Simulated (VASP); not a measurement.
Set up this calculation in VASP 6.6.1, as the native input.

* Task: single point
* Functional: PBEsol
* Potentials or basis: VASP PAW PBE potentials, release 64 (Si)
* Cutoff: 400 eV
* k mesh: 6 × 6 × 4
* Occupations: fermi-dirac, width 0.05 eV
* Spin: no spin polarisation
* Dipole correction: no
* Further INCAR settings: ALGO = Normal; EDIFF = 1e-06; NBANDS = 16

The structure of Si lies in POSCAR:

```
Si
1.0
    2.7163950000      2.7163950000      0.0000000000
   -2.7163950000      2.7163950000      0.0000000000
    0.0000000000      0.0000000000      5.4327900000
Si
4
Direct
    0.0000000000      0.0000000000      0.0000000000
    0.5000000000      0.0000000000      0.2500000000
    0.0000000000      0.5000000000      0.7500000000
    0.5000000000      0.5000000000      0.5000000000
```

The input as run:

INCAR

```
SYSTEM = Si
  PREC = Accurate
  ENCUT = 400
  EDIFF = 1E-6
  ISMEAR = -1
  SIGMA = 0.05
  LREAL = .FALSE.
  LASPH = .TRUE.
  NELM = 120
  ALGO = Normal
  ISIF = 2
  LWAVE = .FALSE.
  LCHARG = .TRUE.
  GGA = PS
  LELF = .TRUE.
  LVHAR = .TRUE.
  NBANDS = 16
  GGA_COMPAT = .FALSE.
```

KPOINTS

```
Automatic mesh
0
G
  6 6 4
  0 0 0
```

Potentials or basis: VASP PAW PBE potentials, release 64 (Si).

Command:

```console
$ cat potpaw_PBE.64/Si/POTCAR > POTCAR
$ mpirun -np 1 vasp_std > vasp.out
```

Results of the run:

- Pressure: 0.2 GPa
- Band gap on the k mesh: 0.50 eV

Caveat: the PAW data sets were made with another functional, which shifts forces and pressure a little.

Wall time 14 s on 1 thread of Intel Xeon 8481C, on a shared host, peak memory 0.17 GiB.
